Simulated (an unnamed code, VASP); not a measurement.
**N in VASP and in the unnamed code**

INCAR

```
SYSTEM = N
ALGO     = Normal         ! electronic algorithm
EDIFF    = 1E-7           ! SCF threshold, eV
ENCUT    = 520            ! plane-wave cutoff, eV
GGA      = PS             ! functional
ISIF     = 2              ! what is computed and relaxed
ISMEAR   = 0              ! smearing method
LASPH    = .TRUE.         ! aspherical terms in the spheres
LCHARG   = .FALSE.        ! write CHGCAR
LREAL    = .FALSE.        ! projectors in reciprocal space
LWAVE    = .FALSE.        ! write WAVECAR
NBANDS   = 30             ! bands
NELM     = 80             ! most SCF steps
PREC     = Accurate       ! precision mode
SIGMA    = 0.05           ! smearing width, eV
```

File KPOINTS:

```
k-points
0
G
  6 6 2
  0 0 0
```

POSCAR

```
N
1.0
   -4.6258169325      0.0000000000      0.0000000000
   -2.3129084662     -4.0060749768      0.0000000000
   -0.7709694888      1.3353583256     14.7224973438
N
8
Direct
    0.0430829260      0.6235837406      0.8707512219
    0.2018252125      0.4648414542      0.3945243625
    0.0679857380      0.5986809286      0.7960427859
    0.2267280245      0.4399386422      0.3198159265
    0.6145296891      0.7188036443      0.1564109328
    0.4557874026      0.8775459307      0.6326377922
    0.6394325011      0.6939008323      0.0817024968
    0.4806902146      0.8526431187      0.5579293562
```

Input for the unnamed code:

```yaml
crystal:
  lattice:
    - [-4.6258169325, 0.0, 0.0]
    - [-2.3129084662, -4.0060749768, 0.0]
    - [-0.7709694888, 1.3353583256, 14.7224973438]
  atoms:
    - { symbol: "N", position: [0.043082926, 0.6235837406, 0.8707512219] }
    - { symbol: "N", position: [0.2018252125, 0.4648414542, 0.3945243625] }
    - { symbol: "N", position: [0.067985738, 0.5986809286, 0.7960427859] }
    - { symbol: "N", position: [0.2267280245, 0.4399386422, 0.3198159265] }
    - { symbol: "N", position: [0.6145296891, 0.7188036443, 0.1564109328] }
    - { symbol: "N", position: [0.4557874026, 0.8775459307, 0.6326377922] }
    - { symbol: "N", position: [0.6394325011, 0.6939008323, 0.0817024968] }
    - { symbol: "N", position: [0.4806902146, 0.8526431187, 0.5579293562] }
basis:
  ecutwfc: 520.0
kpoints:
  mp_grid: { grid: [6, 6, 2] }
hamiltonian:
  xc: pbesol
scf:
  occupations: { method: gaussian, width: 0.05 }
output:
  forces: true
  stress: true
  eigenvalues: true
```

Alike in both runs: task single point; functional PBEsol; k mesh 6 × 6 × 2; occupations gaussian, width 0.05 eV; no spin polarisation.

```csv
,VASP,unnamed code
version,VASP 6.6.1,unnamed code
potentials or method,"VASP PAW PBE potentials, release 64 (N)","scalar-relativistic, plane waves, PAW"
plane-wave cutoff (eV),520,520
valence electrons in the cell,40,40
```

```tsv
	VASP	unnamed code	unnamed code less VASP
gap on the k mesh at the Fermi level (eV)	7.41	7.45	+0.046
least direct gap on the mesh (eV)	7.57	7.62	+0.044
pressure (GPa)	1.5	0.0	-1.46
traceless stress, the component that is largest in VASP (GPa)	3.20	0.01	-3.189
rms of the force components (eV/Å)	1.089	0.008	-1.0815
```

VASP's potentials were made for PBE, not for PBEsol. Atom by atom the forces differ by 1.086 eV/Å (rms over components).

Noted on VASP's run: the standard files for N, O and F lose accuracy on very short bonds.

Time and hardware:

- unnamed code: 8.7 s of wall time on 2 threads of an Intel Xeon Platinum 8375C (Ice Lake), started by `dft run input.yaml --threads 2 --pin off --max-ram 4096MiB --backend cpu --events-out ev --progress --plain --runs-dir out`.

Each run was timed once on a host shared with other jobs, which can slow it. A time includes anything else that the run computed. The unnamed code was a development build. These times show the scale of the cost.
